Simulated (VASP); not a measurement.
Write the native input for VASP 6.6.1 that does the following.

| Property | Result |
| --- | --- |
| Task | single point |
| Functional | r2SCAN |
| Potentials or basis | VASP PAW PBE potentials, release 64 (Sr_sv, O) |
| Cutoff | 520 eV |
| k mesh | 6 × 6 × 4 |
| Occupations | fermi-dirac, width 0.02 eV |
| Spin | no spin polarisation |
| Dipole correction | no |
| Further INCAR settings | ALGO = Normal; EDIFF = 1e-06; NBANDS = 24 |

SrO:

```
CELL_PARAMETERS angstrom
4.27003 0.00000 0.00000
-2.13501 3.69795 0.00000
0.00000 0.00000 5.14446
ATOMIC_POSITIONS crystal
Sr 0.33333 0.66667 0.25000
Sr 0.66667 0.33333 0.75000
O 0.66667 0.33333 0.25000
O 0.33333 0.66667 0.75000
```

These files were run (other wordings do the same):

POSCAR

```
SrO
1.0
    4.2700252752      0.0000000000      0.0000000000
   -2.1350126376      3.6979503631      0.0000000000
    0.0000000000      0.0000000000      5.1444569814
Sr O
2 2
Direct
    0.3333333333      0.6666666667      0.2500000000
    0.6666666667      0.3333333333      0.7500000000
    0.6666666667      0.3333333333      0.2500000000
    0.3333333333      0.6666666667      0.7500000000
```

INCAR.step1

```
PREC = Accurate ; ENCUT = 520
ISMEAR = -1 ; SIGMA = 0.02
LREAL = F ; LASPH = T
NELM = 80 ; NBANDS = 24
GGA = PE ; ALGO = Normal
EDIFF = 1E-4 ; LWAVE = T
LCHARG = F
```

INCAR.step2

```
PREC = Accurate ; ENCUT = 520
EDIFF = 1E-6 ; ISMEAR = -1
SIGMA = 0.02 ; LREAL = F
LASPH = T ; NELM = 80
ALGO = Normal ; ISIF = 2
LWAVE = F ; LCHARG = F
METAGGA = R2SCAN ; LMIXTAU = T
NBANDS = 24 ; ISTART = 1
```

KPOINTS

```
regular mesh
0
Gamma
  6 6 4
```

Potentials or basis: VASP PAW PBE potentials, release 64 (Sr_sv, O).

The run is started by

```sh
$ cat potpaw_PBE.64/Sr_sv/POTCAR potpaw_PBE.64/O/POTCAR > POTCAR
$ cp INCAR.step1 INCAR
$ mpirun -np 1 vasp_std > vasp.out
$ cp INCAR.step2 INCAR
$ mpirun -np 1 vasp_std > vasp.out
```

It gave:

```
Pressure               : 0.5 GPa
Band gap on the k mesh : 3.02 eV
```

Caveat: the PAW data sets were made with another functional, which shifts forces and pressure a little.

Run time: 51 s on 1 thread of Intel(R) Xeon(R) 6975P-C (Granite Rapids), on a shared host, peak memory 0.22 GiB.
